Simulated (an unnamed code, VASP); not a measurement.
**FeBiO3 in VASP and in the unnamed code**

```xyz
10
Lattice="2.7911 1.6114 4.6329 -2.7911 1.6114 4.6329 0.0000 -3.2229 4.6329" Properties=species:S:1:pos:R:3 pbc="T T T"
Bi    0.0000    0.0000    0.0000
Bi    0.0000    0.0000    6.9494
Fe    0.0000    0.0000    3.0790
Fe    0.0000    0.0000   10.0284
O    -0.3372   -1.5283    8.6153
O     1.4921    0.4722    8.6153
O    -1.1550    1.0561    8.6153
O     1.1550   -2.1668    6.2988
O    -2.4539    0.0832    6.2988
O     1.2990    2.0836    6.2988
```

Alike in both runs: task single point; functional r2SCAN; k mesh 4 × 4 × 4; no spin polarisation.

|  | VASP | unnamed code |
| --- | --- | --- |
| version | VASP 6.6.1 | unnamed code |
| potentials or method | VASP PAW PBE potentials, release 64 (Bi_d, Fe, O) | PAW plane waves |
| plane-wave cutoff (eV) | 660 | 500 |
| occupations | methfessel-paxton of order 1, width 0.0232 eV | cold, width 0.0232 eV |
| valence electrons in the cell | 82 | 98 |

|  | VASP | unnamed code | unnamed code less VASP |
| --- | --- | --- | --- |
| gap on the k mesh at the Fermi level (eV) | none | none | - |
| pressure (GPa) | -13.8 | -14.3 | -0.47 |
| traceless stress, the component that is largest in VASP (GPa) | 0.41 | 0.25 | -0.157 |
| rms of the force components (eV/Å) | 0.246 | 0.259 | +0.0131 |

VASP's potentials were made for PBE, not for r2SCAN. Atom by atom the forces differ by 0.030 eV/Å (rms over components). A gap of «none» marks a metal or a gap that the smearing closes. VASP's potentials hold 82 valence electrons a cell and the unnamed code's 98, so a difference there can come from the potentials and not from the codes. The unnamed code's warnings: structure snapped to symmetry.

Neither program's run includes spin-orbit coupling.

How long it took:

|  | VASP | unnamed code |
| --- | --- | --- |
| wall time | not given | 11 s |
| run on | 1 core | 1 thread |
| processor | virtual AMD Turin | Intel Xeon 6975P-C (Granite Rapids) |
| launch command | `mpirun -np 1 vasp_std > vasp.out` | `dft run input.yaml --threads 1 --pin off --max-ram 2560MiB --backend cpu --events-out ev --progress --plain --runs-dir out` |

Each run was timed once on a shared host, so it is rough. A run may also have computed things that aren't shown. The unnamed code was a development build. These times show the scale of the cost.
